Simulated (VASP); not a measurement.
# CsPbBr3 (Pm-3m) in VASP: relaxation of the atoms with PBE

Aim: the relaxation of the atoms of CsPbBr3 with PBE.

Everything below comes from runs of VASP 6.6.1. Logs are shortened: lines on timing, memory, paths and dates and some standing lists are left out, and cuts for length are marked.

## Step 1: The cell of the first run

It takes space group Pm-3m (No. 221, cubic). The conventional cell has a = 5.870 Å, b = 5.870 Å, c = 5.870 Å, α = 90.00°, β = 90.00°, γ = 90.00°. Cs (site symmetry m-3m) has 12 Br at 4.15 Å and 8 Pb at 5.08 Å within 5.4 Å. Within 3.9 Å of Pb (site symmetry m-3m) lie 6 Br at 2.94 Å. Br (site symmetry 4/mmm) has 2 Pb at 2.94 Å within 3.9 Å.

## Step 2: Relaxation of the atoms, PBE

INCAR reads:

```
SYSTEM = CsPbBr3
  PREC = Accurate
  ENCUT = 520
  EDIFF = 1E-7
  ISMEAR = -1
  SIGMA = 0.02
  LREAL = .False.
  LASPH = .True.
  NELM = 80
  ALGO = Normal
  ISIF = 2
  LWAVE = .False.
  LCHARG = .False.
  GGA = PE
  IBRION = 2
  NSW = 80
  EDIFFG = -0.02
```

KPOINTS reads:

```
Automatic mesh
0
Gamma
  5 5 5
  0 0 0
```

POSCAR reads:

```
CsPbBr3
1.0
    5.8700000000      0.0000000000      0.0000000000
    0.0000000000      5.8700000000      0.0000000000
    0.0000000000      0.0000000000      5.8700000000
Cs Pb Br
1 1 3
Direct
    0.0000000000      0.0000000000      0.0000000000
    0.5000000000      0.5000000000      0.5000000000
    0.0000000000      0.5000000000      0.5000000000
    0.5000000000      0.0000000000      0.5000000000
    0.5000000000      0.5000000000      0.0000000000
```

Potentials or basis: VASP PAW PBE potentials, release 64 (Cs_sv, Pb_d, Br).

The run is started by

```bash
> cat potpaw_PBE.64/Cs_sv/POTCAR potpaw_PBE.64/Pb_d/POTCAR potpaw_PBE.64/Br/POTCAR > POTCAR
> mpirun -np 1 vasp_std > vasp.out
```

OUTCAR:

```text
SYSTEM = CsPbBr3
   PREC = Accurate
   ENCUT = 520
   EDIFF = 1E-7
   ISMEAR = -1
   LREAL = .False.
   LASPH = .True.
   NELM = 80
   ISIF = 2
   GGA = PE
   IBRION = 2
   NSW = 80
   EDIFFG = -0.02

 ion  position               nearest neighbor table
   1  0.000  0.000  0.000-
   2  0.500  0.500  0.500-   3 2.94   4 2.94   5 2.94   5 2.94   4 2.94   3 2.94
   3  0.000  0.500  0.500-   2 2.94   2 2.94
   4  0.500  0.000  0.500-   2 2.94   2 2.94
   5  0.500  0.500  0.000-   2 2.94   2 2.94

  LATTYP: Found a simple cubic cell.
 ALAT       =     5.8700000000

  Lattice vectors:

 A1 = (   5.8700000000,   0.0000000000,   0.0000000000)
 A2 = (   0.0000000000,   5.8700000000,   0.0000000000)
 A3 = (   0.0000000000,   0.0000000000,   5.8700000000)

Analysis of symmetry for initial positions (statically):
=====================================================================
 Subroutine PRICEL returns:
 Original cell was already a primitive cell.

 Routine SETGRP: Setting up the symmetry group for a
 simple cubic supercell.

 Subroutine GETGRP returns: Found 48 space group operations
 (whereof 48 operations were pure point group operations)
 out of a pool of 48 trial point group operations.

The static configuration has the point symmetry O_h .

Analysis of symmetry for dynamics (positions and initial velocities):
=====================================================================
 Subroutine PRICEL returns:
 Original cell was already a primitive cell.

 Routine SETGRP: Setting up the symmetry group for a
 simple cubic supercell.

 Subroutine GETGRP returns: Found 48 space group operations
 (whereof 48 operations were pure point group operations)
 out of a pool of 48 trial point group operations.

The dynamic configuration has the point symmetry O_h .

 Subroutine INISYM returns: Found 48 space group operations
 (whereof 48 operations are pure point group operations),
 and found     1 'primitive' translations

----------------------------------------------------------------------------------------

                                     Primitive cell

  volume of cell :     202.2620

  direct lattice vectors                    reciprocal lattice vectors
     5.870000000  0.000000000  0.000000000     0.170357751  0.000000000  0.000000000
     0.000000000  5.870000000  0.000000000     0.000000000  0.170357751  0.000000000
     0.000000000  0.000000000  5.870000000     0.000000000  0.000000000  0.170357751

  length of vectors
     5.870000000  5.870000000  5.870000000     0.170357751  0.170357751  0.170357751

  position of ions in fractional coordinates (direct lattice)
     0.000000000  0.000000000  0.000000000
     0.500000000  0.500000000  0.500000000
     0.000000000  0.500000000  0.500000000
     0.500000000  0.000000000  0.500000000
     0.500000000  0.500000000  0.000000000

  ion indices of the primitive-cell ions
   primitive index   ion index
                 1           1
                 2           2
                 3           3
                 4           4
                 5           5

----------------------------------------------------------------------------------------

 KPOINTS: Automatic mesh

Automatic generation of k-mesh.
 Grid dimensions read from file:
 generate k-points for:    5    5    5

 Generating k-lattice:

  Cartesian coordinates                     Fractional coordinates (reciprocal lattice)
     0.034071550  0.000000000  0.000000000     0.200000000  0.000000000  0.000000000
     0.000000000  0.034071550  0.000000000     0.000000000  0.200000000  0.000000000
     0.000000000  0.000000000  0.034071550     0.000000000  0.000000000  0.200000000

  Length of vectors
     0.034071550  0.034071550  0.034071550

  Shift w.r.t. Gamma in fractional coordinates (k-lattice)
     0.000000000  0.000000000  0.000000000

 Subroutine IBZKPT returns following result:
 ===========================================

 Found     10 irreducible k-points:

 Following reciprocal coordinates:
            Coordinates               Weight
  0.000000  0.000000  0.000000      1.000000
  0.200000  0.000000  0.000000      6.000000
  0.400000  0.000000  0.000000      6.000000
  0.200000  0.200000  0.000000     12.000000
  0.400000  0.200000  0.000000     24.000000
  0.400000  0.400000  0.000000     12.000000
  0.200000  0.200000  0.200000      8.000000
  0.400000  0.200000  0.200000     24.000000
  0.400000  0.400000  0.200000     24.000000
  0.400000  0.400000  0.400000      8.000000
   k-points           NKPTS =     10   k-points in BZ     NKDIM =     10   number of bands    NBANDS=     26
   number of dos      NEDOS =    301   number of ions     NIONS =      5
   total plane-waves  NPLWV = 110592
   dimension x,y,z NGX =    48 NGY =   48 NGZ =   48
   dimension x,y,z NGXF=    96 NGYF=   96 NGZF=   96
   ions per type =               1   1   3
   NGX,Y,Z   is equivalent  to a cutoff of  13.59, 13.59, 13.59 a.u.
   NGXF,Y,Z  is equivalent  to a cutoff of  27.19, 27.19, 27.19 a.u.
 SYSTEM =  CsPbBr3
   PREC   = accura    normal or accurate (medium, high low for compatibility)
   ISTART =      0    job   : 0-new  1-cont  2-samecut
   ICHARG =      2    charge: 1-file 2-atom 10-const
   ISPIN  =      1    spin polarized calculation?
   LNONCOLLINEAR =      F non collinear calculations
   LSORBIT =      F    spin-orbit coupling
   LASPH  =      T    aspherical Exc in radial PAW
   ENCUT  =  520.0 eV  38.22 Ry    6.18 a.u.  10.91 10.91 10.91*2*pi/ulx,y,z
   NELM   =     80;   NELMIN=  2; NELMDL= -5     # of ELM steps
   EDIFF  = 0.1E-06   stopping-criterion for ELM
   LREAL  =      F    real-space projection
   EDIFFG = -.2E-01   stopping-criterion for IOM
   NSW    =     80    number of steps for IOM
   IBRION =      2    ionic relax: 0-MD 1-quasi-New 2-CG
   NFREE  =      1    steps in history (QN), initial steepest desc. (CG)
   ISIF   =      2    stress and relaxation
   ISYM   =      2    0-nonsym 1-usesym 2-fastsym
   POTIM  = 0.5000    time-step for ionic-motion
   TEBEG  =    0.0;   TEEND  =   0.0 temperature during run
   PSTRESS=    0.0 pullay stress
   NELECT =      44.0000    total number of electrons
   NUPDOWN=      -1.0000    fix difference up-down
   EMIN   =  10.00;   EMAX   =-10.00  energy-range for DOS
   EFERMI =   0.00;   METHOD = LEGACY
   ISMEAR =    -1;   SIGMA  =   0.02  broadening in eV -4-tet -1-fermi 0-gaus
   EFERMI_NEDOS =   21; number of points for ismear=-14 and -15
   IALGO  =     38    algorithm
   IMIX   =      4    mixing-type and parameters
     AMIX     =   0.40;   BMIX     =  1.00
     AMIX_MAG =   1.60;   BMIX_MAG =  1.00
  volume/ion in A,a.u.               =      40.45       272.99
  Fermi-wavevector in a.u.,A,eV,Ry     =   0.984587  1.860600 13.189657  0.969412
  Thomas-Fermi vector in A             =   2.115831
   LORBIT       =      0    0 simple, 1 ext, 2 COOP (PROOUT), +10 PAW based schemes
   GGA     = PE    functional components
   LHFCALC =     F    Hartree Fock is set to
   AEXX    =    0.0000 exact exchange contribution
   IVDW    =     0    specifies the selected vdW correction
   LEPSILON=     F    determine dielectric tensor
   LRPA    =     F    only Hartree local field effects (RPA)
 conjugate gradient relaxation of ions
 non-spin polarized calculation
  energy-cutoff  :      520.00
  volume of cell :      202.26
 maximum number of plane-waves:      5467
 NGX is ok and might be reduce to    48

 number of electron      44.0000000 magnetization

 Free energy of the ion-electron system (eV)
  ---------------------------------------------------
  ext. energy  EPLUGINS =         0.00000000
  ---------------------------------------------------
  free energy    TOTEN  =       -15.84925603 eV

  energy without entropy =      -15.84925603  energy(sigma->0) =      -15.84925603

 E-fermi :   1.1513     XC(G=0):  -7.6406

 val. band max:        0.6843744116   @ k =   0.4000   0.4000   0.4000
 cond. band min:       3.3349096241   @ k =   0.4000   0.4000   0.4000
 fundamental gap:      2.6505352125
 Fermi energy:         1.1513415078

 k-point     1 :       0.0000    0.0000    0.0000
  band No.  band energies     occupation
      1     -20.1775      2.00000
      2     -15.5543      2.00000
      3     -15.5543      2.00000
      4     -15.3900      2.00000
      5     -15.3900      2.00000
      6     -15.3900      2.00000
[... 18 lines left out ...]
     25       5.3996      0.00000
     26       6.1565      0.00000

 k-point     2 :       0.2000    0.0000    0.0000
  band No.  band energies     occupation
      1     -20.1771      2.00000
      2     -15.5543      2.00000
      3     -15.5322      2.00000
      4     -15.3903      2.00000
      5     -15.3903      2.00000
      6     -15.3900      2.00000
[... 18 lines left out ...]
     25       5.6974      0.00000
     26       6.1648      0.00000

 k-point     3 :       0.4000    0.0000    0.0000
  band No.  band energies     occupation
      1     -20.1765      2.00000
      2     -15.5542      2.00000
      3     -15.4957      2.00000
      4     -15.3909      2.00000
      5     -15.3909      2.00000
      6     -15.3900      2.00000
[... 18 lines left out ...]
     25       6.2067      0.00000
     26       6.2937      0.00000

 k-point     4 :       0.2000    0.2000    0.0000
  band No.  band energies     occupation
      1     -20.1768      2.00000
      2     -15.5435      2.00000
      3     -15.5205      2.00000
      4     -15.3907      2.00000
      5     -15.3903      2.00000
      6     -15.3903      2.00000
[... 18 lines left out ...]
     25       5.7832      0.00000
     26       6.0202      0.00000
[... 90 lines left out ...]
      1     -20.1759      2.00000
      2     -15.5204      2.00000
      3     -15.4821      2.00000
      4     -15.3913      2.00000
      5     -15.3913      2.00000
      6     -15.3907      2.00000
[... 18 lines left out ...]
     25       5.3701      0.00000
     26       5.9994      0.00000

 k-point     9 :       0.4000    0.4000    0.2000
  band No.  band energies     occupation
      1     -20.1754      2.00000
      2     -15.5019      2.00000
      3     -15.4608      2.00000
      4     -15.3919      2.00000
      5     -15.3913      2.00000
      6     -15.3913      2.00000
[... 18 lines left out ...]
     25       5.1139      0.00000
     26       6.2362      0.00000

 k-point    10 :       0.4000    0.4000    0.4000
  band No.  band energies     occupation
      1     -20.1750      2.00000
      2     -15.4607      2.00000
      3     -15.4607      2.00000
      4     -15.3919      2.00000
      5     -15.3919      2.00000
      6     -15.3919      2.00000
[... 18 lines left out ...]
     25       3.5093      0.00000
     26       5.9670      0.00000

------------------------ aborting loop because EDIFF is reached ----------------------------------------

  FORCE on cell =-STRESS in cart. coord.  units (eV):
  Direction    XX          YY          ZZ          XY          YZ          ZX
  --------------------------------------------------------------------------------------
  -------------------------------------------------------------------------------------
  Total        1.7583055      1.7583055      1.7583055      0.0000000      0.0000000     -0.0000000
  in kB       13.9280597     13.9280597     13.9280597      0.0000000      0.0000000     -0.0000000
  external PRESSURE =      13.9280597 kB  Pullay stress =       0.0000000 kB

 VOLUME and BASIS-vectors are now :
 -----------------------------------------------------------------------------
  energy-cutoff  :      520.00
  volume of cell :      202.26
      direct lattice vectors                 reciprocal lattice vectors
     5.870000000  0.000000000  0.000000000     0.170357751  0.000000000  0.000000000
     0.000000000  5.870000000  0.000000000     0.000000000  0.170357751  0.000000000
     0.000000000  0.000000000  5.870000000     0.000000000  0.000000000  0.170357751

 POSITION                                       TOTAL-FORCE (eV/Angst)
 -----------------------------------------------------------------------------------
      0.00000      0.00000      0.00000         0.000000      0.000000      0.000000
      2.93500      2.93500      2.93500         0.000000      0.000000      0.000000
      0.00000      2.93500      2.93500         0.000000      0.000000      0.000000
      2.93500      0.00000      2.93500         0.000000      0.000000      0.000000
      2.93500      2.93500      0.00000         0.000000      0.000000      0.000000
 -----------------------------------------------------------------------------------
    total drift:                                0.000000     -0.000000     -0.000000

  FREE ENERGIE OF THE ION-ELECTRON SYSTEM (eV)
  ---------------------------------------------------
  free  energy   TOTEN  =       -15.8492560279 eV

  energy  without entropy=      -15.8492560279  energy(sigma->0) =      -15.84925603

 reached required accuracy - stopping structural energy minimisation
```

Run time: 82 s. Hardware: 1 thread of Intel Xeon 8481C, shared host; peak memory 0.34 GiB.

What came out:

```yaml
Free_energy: -15.8493 eV
Pressure_after_relaxing: 1.4 GPa
Band_gap_on_the_k_mesh: 2.65 eV
```

Final structure:
```
CELL_PARAMETERS angstrom
5.87000 0.00000 0.00000
0.00000 5.87000 0.00000
0.00000 0.00000 5.87000
ATOMIC_POSITIONS crystal
Cs 0.00000 0.00000 0.00000
Pb 0.50000 0.50000 0.50000
Br 0.00000 0.50000 0.50000
Br 0.50000 0.00000 0.50000
Br 0.50000 0.50000 0.00000
```

Caveat: the relaxation stopped at its first step, so nothing moved; spin-orbit coupling is left out, which moves the levels of the heavy elements; an odd mesh through Γ misses points on the zone boundary, where band edges can lie.
